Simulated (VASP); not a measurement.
Set up this calculation in VASP 6.6.1, as the native input.

```yaml
Task: single point
Functional: PBE
Potentials_or_basis: VASP PAW PBE potentials, release 64 (Ta_pv, Cl, F)
Cutoff: 600 eV
k_mesh: 3 × 3 × 3
Occupations: gaussian, width 0.15 eV
Spin: no spin polarisation
Dipole_correction: no
Further_INCAR_settings: ALGO = Normal; EDIFF = 1e-06; NBANDS = 28
```

The structure of TaCl3F lies in POSCAR:

```
TaCl3F
1.0
    3.3467848644     -3.3460583243      0.0006640458
    3.3467848644      3.3460583243      0.0006640458
    0.0000144862      0.0000000000      4.7608448160
Ta Cl F
1 3 1
Direct
   -0.0088780026      1.0088780026      0.5000000000
    0.9950365133      0.5086686503      0.5011701991
    0.4913313497      0.0049634867      0.4988298009
    0.9878370145      0.0121629855      0.0000000000
    0.5158500651      0.4841499349      0.0000000000
```

The cell was generated, and may not be a known phase.

These files were run (other wordings do the same):

INCAR

```
SYSTEM = TaCl3F
PREC = Accurate
ENCUT = 600
EDIFF = 1E-6
ISMEAR = 0
SIGMA = 0.15
LREAL = .FALSE.
LASPH = .TRUE.
NELM = 120
ALGO = Normal
ISIF = 2
LWAVE = .FALSE.
LCHARG = .FALSE.
GGA = PE
NBANDS = 28
GGA_COMPAT = .FALSE.
```

KPOINTS

```
Automatic mesh
0
G
  3 3 3
  0 0 0
```

Potentials or basis: VASP PAW PBE potentials, release 64 (Ta_pv, Cl, F).

The run is started by

```bash
$ cat potpaw_PBE.64/Ta_pv/POTCAR potpaw_PBE.64/Cl/POTCAR potpaw_PBE.64/F/POTCAR > POTCAR
$ mpirun -np 1 vasp_std > vasp.out
```

Results of the run:

```yaml
Pressure: 0.4 GPa
Largest_force: 0.047 eV/Å
Band_gap_on_the_k_mesh: zero (an odd number of electrons rules out a gap without spin polarisation)
```

Caveat: the k points lie up to 0.44 Å⁻¹ apart, too coarse for converged energies and pressures of a metal; spin-orbit coupling is left out, which moves the levels of the heavy elements; an odd number of electrons without spin polarisation forces a metal; a magnetic or distorted state may lie lower.

It took 56 s on 1 thread of Intel(R) Xeon(R) Processor (Emerald Rapids), with other jobs on the host, peak memory 0.25 GiB.
